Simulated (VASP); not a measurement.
A run of VASP 6.6.1 is set up as follows.

Contents of INCAR:

```
ALGO = Normal
EDIFF = 1E-6
ENCUT = 520
GGA = PE
GGA_COMPAT = F
ISIF = 2
ISMEAR = -1
LASPH = T
LCHARG = F
LREAL = Auto
LWAVE = F
NBANDS = 125
NELECT = 201.0
NELM = 120
PREC = Accurate
SIGMA = 0.01
```

The input KPOINTS:

```
Automatic mesh
0
Gamma
  1 1 1
  0.25 0.25 0.25
```

The input POSCAR:

```
Al14WO24
1.0
    2.4039417622      1.3879164235      4.3742070937
   -4.8078835245      2.7758328471      8.7484141875
    0.0000000000     -5.5516656942      8.7484141875
W Al O
1 14 24
Direct
    0.6408932010      0.3349073002      0.3372018529
    0.1495433911      0.0756154164      0.0743272339
    0.3708461317      0.1683378475      0.1726489185
    0.6421449288      0.3276159772      0.8181034908
    0.8500142369      0.4270228430      0.9215684858
    0.1457932930      0.0742681477      0.5744887335
    0.3467801214      0.1676658074      0.6877689274
    0.6498123023      0.8151764199      0.3273631632
    0.8514535143      0.9201016581      0.4292690029
    0.1294090926      0.5719004970      0.0882729154
    0.3270306332      0.6923528464      0.1677975755
    0.6560256586      0.8204581182      0.8223757058
    0.8554123843      0.9232015632      0.9263528875
    0.1772421451      0.5689234653      0.5729080733
    0.3612856015      0.6697886731      0.6799010045
    0.4437837085      0.0265882700      0.3762679124
    0.9554000516      0.1170797297      0.2804075123
    0.0748990239      0.3659352783      0.2126531214
    0.7556201108      0.2209962888      0.0261825733
    0.2857247586      0.2609468222      0.4692322179
    0.5573432009      0.4756106100      0.1194591993
    0.4460276009      0.0250717107      0.8791089316
    0.9461246285      0.1244066463      0.7784305013
    0.0578373910      0.3737300618      0.7196230516
    0.7444569465      0.2044569987      0.5459537356
    0.2497310636      0.2751341377      0.9716131961
    0.5292007236      0.4776759735      0.6386598401
    0.4165468859      0.5468261043      0.3654989109
    0.9512346406      0.6418134749      0.2593595491
    0.0519024318      0.8829798140      0.2201762587
    0.7456739805      0.7219040964      0.0282910582
    0.2483894874      0.7789422685      0.4737270989
    0.5606350579      0.9722263475      0.1238939866
    0.4369110399      0.5278145501      0.8830105840
    0.9335656058      0.6252534378      0.7813704354
    0.0580671472      0.8722748034      0.7232419131
    0.7576935508      0.7198902947      0.5280926864
    0.2546260009      0.7855514552      0.9635025634
    0.5548053214      0.9663842983      0.6284782620
```

Potentials or basis: VASP PAW PBE potentials, release 64 (W_sv, Al, O).

Launch:

```sh
$ cat potpaw_PBE.64/W_sv/POTCAR potpaw_PBE.64/Al/POTCAR potpaw_PBE.64/O/POTCAR > POTCAR
$ mpirun -np 1 vasp_std > vasp.out
```

What does it give for the largest force?

0.264 eV/Å.

Forces in eV/Å, atoms in the order of the input:
```
W    0.108  0.107  0.006
Al   0.001  0.000 -0.010
Al   0.007 -0.001  0.012
Al   0.018  0.000 -0.010
Al  -0.001  0.001  0.009
Al  -0.019  0.009  0.004
Al  -0.009 -0.008  0.006
Al  -0.008 -0.010 -0.002
Al   0.001  0.005  0.008
Al   0.009 -0.014 -0.012
Al   0.013  0.003  0.025
Al  -0.007  0.000 -0.006
Al  -0.004  0.002  0.012
Al   0.006  0.015 -0.019
Al  -0.013  0.015  0.012
O   -0.002 -0.003 -0.002
O    0.059  0.001 -0.039
O    0.039  0.097  0.066
O    0.002  0.000 -0.003
O   -0.070 -0.199 -0.160
O   -0.048  0.083 -0.061
O    0.002 -0.002  0.002
O   -0.001 -0.012  0.003
O    0.006 -0.004  0.001
O    0.063 -0.085  0.068
O    0.002  0.002  0.003
O   -0.003 -0.004 -0.012
O   -0.157 -0.001  0.101
O   -0.005  0.003 -0.008
O    0.005  0.001 -0.002
O    0.002  0.000 -0.001
O   -0.003 -0.002  0.007
O    0.003  0.001 -0.003
O   -0.007  0.001  0.002
O    0.003  0.003  0.001
O    0.003  0.003 -0.003
O    0.002 -0.009  0.002
O   -0.002  0.001 -0.002
O    0.003  0.001  0.002
```

Caveat: the k points lie up to 1.22 Å⁻¹ apart, too coarse for converged energies and pressures of a metal; the cell carries a net charge on a neutralising background, which shifts energy and pressure; an odd number of electrons without spin polarisation forces a metal; a magnetic or distorted state may lie lower.

The PBE single point behind this (39 atoms in its input) needed 3.2 min on one MPI rank of Intel Xeon 8481C. The host was shared with other jobs, which can slow a run.
